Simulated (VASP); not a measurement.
# BaZn4 (P1) in VASP: single point with PBE

Aim: the single point of BaZn4 with PBE.

Program: VASP 6.6.1. These are calculated values, not measurements. Logs are shortened: lines on timing, memory, paths and dates and some standing lists are left out, and cuts for length are marked.

## (1) The cell of the first run

The typed cell holds 5 atoms: a = 4.273 Å, b = 4.245 Å, c = 5.841 Å, α = 68.26°, β = 68.99°, γ = 90.75°.

## (2) Single point, PBE

Contents of INCAR:

```
SYSTEM = BaZn4
PREC = Accurate ; ENCUT = 400
EDIFF = 1E-6 ; ISMEAR = -1
SIGMA = 0.1 ; LREAL = .False.
LASPH = .True. ; NELM = 120
ALGO = Normal ; ISIF = 2
LWAVE = .False. ; LCHARG = .False.
GGA = PE ; NBANDS = 37
GGA_COMPAT = .False.
```

Contents of KPOINTS:

```
regular mesh
0
Gamma
  4 4 3
  0 0 0
```

Contents of POSCAR:

```
BaZn4
1.0
   -0.0278810000      4.2732480000      0.0060120000
    4.2450920000     -0.0278810000     -0.0289540000
    2.1429250000      2.1155580000     -5.0049800000
Zn Ba
4 1
Direct
    0.7185248832      0.2922841424      0.4870450984
    0.2589716820      0.7310637889      0.5045777839
    0.3866604424      0.3979980356      0.2312121062
    0.6137697764      0.6651745503      0.7620524997
   -0.0064812240      0.0250501911      0.0004614867
```

Potentials or basis: VASP PAW PBE potentials, release 64 (Zn, Ba_sv).

Run with:

```bash
$ cat potpaw_PBE.64/Zn/POTCAR potpaw_PBE.64/Ba_sv/POTCAR > POTCAR
$ mpirun -np 1 vasp_std > vasp.out
```

OUTCAR:

```text
SYSTEM = BaZn4
   PREC = Accurate
   ENCUT = 400
   EDIFF = 1E-6
   ISMEAR = -1
   LREAL = .False.
   LASPH = .True.
   NELM = 120
   ISIF = 2
   GGA = PE

 ion  position               nearest neighbor table
   1  0.719  0.292  0.487-   3 2.34   4 2.48   4 2.58   3 2.65   2 2.73   2 3.00   2 3.02   5 3.18
                             5 3.26   5 3.28   5 3.42
   2  0.259  0.731  0.505-   3 2.43   4 2.44   4 2.58   3 2.62   1 2.73   1 3.00   1 3.02   5 3.13
                             5 3.26   5 3.35   5 3.40
   3  0.387  0.398  0.231-   1 2.34   4 2.35   2 2.43   2 2.62   1 2.65   5 3.20   5 3.21   5 3.21
                             5 3.29   5 3.84
   4  0.614  0.665  0.762-   3 2.35   2 2.44   1 2.48   2 2.58   1 2.58   5 3.17   5 3.21   5 3.27
                             5 3.30   5 3.81
   5  0.994  0.025  0.000-   2 3.13   4 3.17   1 3.18   3 3.20   3 3.21   3 3.21   4 3.21   1 3.26
                             2 3.26   4 3.27   1 3.28   3 3.29   4 3.30   2 3.35   2 3.40   1 3.42

  LATTYP: Found a triclinic cell.
 ALAT       =     8.3706364855
 B/A-ratio  =     0.5105159197
 C/A-ratio  =     1.1931307797
 COS(alpha) =     0.0028785518
 COS(beta)  =     0.5952951761
 COS(gamma) =     0.7641689278

  Lattice vectors:

 A1 = (   2.0464050000,   6.4030570000,   4.9880500000)
 A2 = (  -0.0278810000,   4.2732480000,   0.0060120000)
 A3 = (  -0.0686390000,   0.0142510000,   9.9870180000)

Analysis of symmetry for initial positions (statically):
=====================================================================
 Subroutine PRICEL returns:
 Original cell was already a primitive cell.

 Routine SETGRP: Setting up the symmetry group for a
 triclinic supercell.

 Subroutine GETGRP returns: Found  1 space group operations
 (whereof  1 operations were pure point group operations)
 out of a pool of  2 trial point group operations.

The static configuration has the point symmetry C_1 .

Analysis of symmetry for dynamics (positions and initial velocities):
=====================================================================
 Subroutine PRICEL returns:
 Original cell was already a primitive cell.

 Routine SETGRP: Setting up the symmetry group for a
 triclinic supercell.

 Subroutine GETGRP returns: Found  1 space group operations
 (whereof  1 operations were pure point group operations)
 out of a pool of  2 trial point group operations.

The dynamic configuration has the point symmetry C_1 .

 Subroutine INISYM returns: Found  1 space group operations
 (whereof  1 operations are pure point group operations),
 and found     1 'primitive' translations
[... 101 lines left out ...]
   EDIFF  = 0.1E-05   stopping-criterion for ELM
   LREAL  =      F    real-space projection
   EDIFFG = 0.1E-04   stopping-criterion for IOM
   NSW    =      0    number of steps for IOM
   IBRION =     -1    ionic relax: 0-MD 1-quasi-New 2-CG
   NFREE  =      0    steps in history (QN), initial steepest desc. (CG)
   ISIF   =      2    stress and relaxation
   ISYM   =      2    0-nonsym 1-usesym 2-fastsym
   POTIM  = 0.5000    time-step for ionic-motion
   TEBEG  =    0.0;   TEEND  =   0.0 temperature during run
   PSTRESS=    0.0 pullay stress
   NELECT =      58.0000    total number of electrons
   NUPDOWN=      -1.0000    fix difference up-down
   EMIN   =  10.00;   EMAX   =-10.00  energy-range for DOS
   EFERMI =   0.00;   METHOD = LEGACY
   ISMEAR =    -1;   SIGMA  =   0.10  broadening in eV -4-tet -1-fermi 0-gaus
   EFERMI_NEDOS =   21; number of points for ismear=-14 and -15
   IALGO  =     38    algorithm
   IMIX   =      4    mixing-type and parameters
     AMIX     =   0.40;   BMIX     =  1.00
     AMIX_MAG =   1.60;   BMIX_MAG =  1.00
  volume/ion in A,a.u.               =      18.12       122.25
  Fermi-wavevector in a.u.,A,eV,Ry     =   1.411065  2.666527 27.090628  1.991105
  Thomas-Fermi vector in A             =   2.532955
   LORBIT       =      0    0 simple, 1 ext, 2 COOP (PROOUT), +10 PAW based schemes
   GGA     = PE    functional components
   LHFCALC =     F    Hartree Fock is set to
   AEXX    =    0.0000 exact exchange contribution
   IVDW    =     0    specifies the selected vdW correction
   LEPSILON=     F    determine dielectric tensor
   LRPA    =     F    only Hartree local field effects (RPA)
 non-spin polarized calculation
  energy-cutoff  :      400.00
  volume of cell :       90.58
 maximum number of plane-waves:      1656
   NGX = 13   NGY = 13   NGZ = 19

 number of electron      58.0000015 magnetization

 Free energy of the ion-electron system (eV)
  ---------------------------------------------------
  ext. energy  EPLUGINS =         0.00000000
  ---------------------------------------------------
  free energy    TOTEN  =        -6.07046953 eV

  energy without entropy =       -5.95167212  energy(sigma->0) =       -6.01107082

 E-fermi :   3.3628     XC(G=0): -11.0557

 val. band max:        3.3476364172   @ k =   0.5000  -0.0000   0.3333
 cond. band min:       3.3920314410   @ k =   0.0000   0.5000   0.0000
 fundamental gap:      0.0443950239
 Fermi energy:         3.3628365021

 k-point     1 :       0.0000    0.0000    0.0000
  band No.  band energies     occupation
      1     -23.8404      2.00000
      2      -9.4614      2.00000
      3      -9.1386      2.00000
      4      -9.1040      2.00000
      5      -5.5256      2.00000
      6      -4.6713      2.00000
[... 949 lines left out ...]
     36       9.9144      0.00000
     37      10.2641      0.00000

 [... further k-points ...]

------------------------ aborting loop because EDIFF is reached ----------------------------------------

  FORCE on cell =-STRESS in cart. coord.  units (eV):
  Direction    XX          YY          ZZ          XY          YZ          ZX
  --------------------------------------------------------------------------------------
  -------------------------------------------------------------------------------------
  Total        9.2014726      9.6026399      8.6203283      0.1200491     -0.8667045      0.1765822
  in kB      162.7633676    169.8595499    152.4835987      2.1235291    -15.3309969      3.1235349
  external PRESSURE =     161.7021721 kB  Pullay stress =       0.0000000 kB

 VOLUME and BASIS-vectors are now :
 -----------------------------------------------------------------------------
  energy-cutoff  :      400.00
  volume of cell :       90.58
      direct lattice vectors                 reciprocal lattice vectors
    -0.027881000  4.273248000  0.006012000     0.002216907  0.233888074  0.099811478
     4.245092000 -0.027881000 -0.028954000     0.236269346  0.001398396  0.101751831
     2.142925000  2.115558000 -5.004980000    -0.001364164  0.000272857 -0.200269743

 POSITION                                       TOTAL-FORCE (eV/Angst)
 -----------------------------------------------------------------------------------
      2.26444      4.09266     -2.44179         0.100140      0.976210     -0.442172
      4.17748      2.15373     -2.54501         0.623627     -0.460305      0.103820
      2.17423      2.13034     -1.16641        -0.388246     -0.924550     -0.521045
      4.43964      4.21641     -3.82963        -0.252503      0.374107      0.778264
      0.07963      4.24583      0.00294        -0.083018      0.034538      0.081134
 -----------------------------------------------------------------------------------
    total drift:                                0.004623      0.001158      0.000245

  FREE ENERGIE OF THE ION-ELECTRON SYSTEM (eV)
  ---------------------------------------------------
  free  energy   TOTEN  =        -6.0704695260 eV

  energy  without entropy=       -5.9516721213  energy(sigma->0) =       -6.01107082
```

Wall time 61 s (1 thread of Intel Xeon 8481C, shared host); peak memory 0.2 GiB.

Results:

```
Free energy            : -6.0705 eV
Pressure               : 16.2 GPa
Largest force          : 1.130 eV/Å
Band gap on the k mesh : zero (bands 29 and 30 overlap by 1.70 eV)
```

Forces in eV/Å, atoms in the order of the input:
```
Zn   0.100  0.976 -0.442
Zn   0.624 -0.460  0.104
Zn  -0.388 -0.925 -0.521
Zn  -0.253  0.374  0.778
Ba  -0.083  0.035  0.081
```

Stress tensor (GPa, compression positive):
```
16.28  0.21  0.31
 0.21 16.99 -1.53
 0.31 -1.53 15.25
```

Caveat: the k points lie up to 0.42 Å⁻¹ apart, too coarse for converged energies and pressures of a metal; spin-orbit coupling is left out, which moves the levels of the heavy elements; forces of over 1 eV/Å act on the atoms, so gaps and moduli don't describe the material at rest.

The gap in the log of VASP goes by the Fermi energy; the results here count the filled bands.